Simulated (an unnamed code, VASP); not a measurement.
**Two plane-wave programs on Os3Au**

INCAR

```
SYSTEM = Os3Au
PREC = Accurate
ENCUT = 600
EDIFF = 1E-6
ISMEAR = 0
SIGMA = 0.1
LREAL = .FALSE.
LASPH = .TRUE.
NELM = 120
ALGO = Normal
ISIF = 2
LWAVE = .FALSE.
LCHARG = .TRUE.
GGA = PE
LELF = .TRUE.
LVHAR = .TRUE.
NBANDS = 26
GGA_COMPAT = .FALSE.
```

KPOINTS

```
Automatic mesh
0
G
  4 4 4
  0 0 0
```

The input POSCAR:

```
Os3Au
1.0
    3.9135530993      0.0000000000      0.0000000000
    0.0000000000      3.9135530993      0.0000000000
    0.0000000000      0.0000000000      3.9135530993
Os Au
3 1
Direct
    0.5000000000      0.0000000000      0.5000000000
    0.0000000000      0.5000000000      0.5000000000
    0.5000000000      0.5000000000      0.0000000000
    0.0000000000      0.0000000000      0.0000000000
```

Input for the unnamed code:

```yaml
crystal:
  lattice:
    - [3.9135530993, 0.0, 0.0]
    - [0.0, 3.9135530993, 0.0]
    - [0.0, 0.0, 3.9135530993]
  atoms:
    - { symbol: Os, position: [0.5, 0.0, 0.5] }
    - { symbol: Os, position: [0.0, 0.5, 0.5] }
    - { symbol: Os, position: [0.5, 0.5, 0.0] }
    - { symbol: Au, position: [0.0, 0.0, 0.0] }
basis:
  ecutwfc: 420
kpoints:
  mp_grid: { grid: [4, 4, 4] }
hamiltonian:
  xc: pbe
scf:
  occupations: { method: gaussian, width: 0.1 }
  lower_state_search: "off"
output:
  forces: true
  stress: true
  eigenvalues: true
```

Change from the starting cell: species swapped into the GdIn3 type (Pm-3m, No. 221).

Alike in both runs: task single point; functional PBE; k mesh 4 × 4 × 4; occupations gaussian, width 0.1 eV; no spin polarisation.

```csv
,VASP,unnamed code
version,VASP 6.6.1,unnamed code
potentials or method,"VASP PAW PBE potentials, release 64 (Os, Au)","scalar-relativistic, plane waves, PAW"
plane-wave cutoff (eV),600,420
valence electrons in the cell,35,67
```

```csv
,VASP,unnamed code,unnamed code less VASP
gap on the k mesh at the Fermi level (eV),none,none,-
pressure (GPa),0.8,0.9,+0.11
```

A gap of «none» marks a metal or a gap that the smearing closes. VASP's potentials hold 35 valence electrons a cell and the unnamed code's 67, so a difference there can come from the potentials and not from the codes.

The k mesh is coarse, so the values compare programs but aren't converged. Neither program's run includes spin-orbit coupling.

Run times:

|  | unnamed code | VASP |
| --- | --- | --- |
| wall time | 1.4 s | not given |
| run on | 1 thread | 1 core |
| processor | Arm Neoverse V2 | Intel Xeon 8259CL |
| launch command | `dft run input.yaml --threads 1 --pin off --max-ram 2560MiB --backend cpu --events-out ev --progress --plain --runs-dir out` | `mpirun -np 1 vasp_std > vasp.out` |

Each run was timed once on a host shared with other jobs, which can slow it. A run may also have computed things that aren't shown. The unnamed code was a development build.
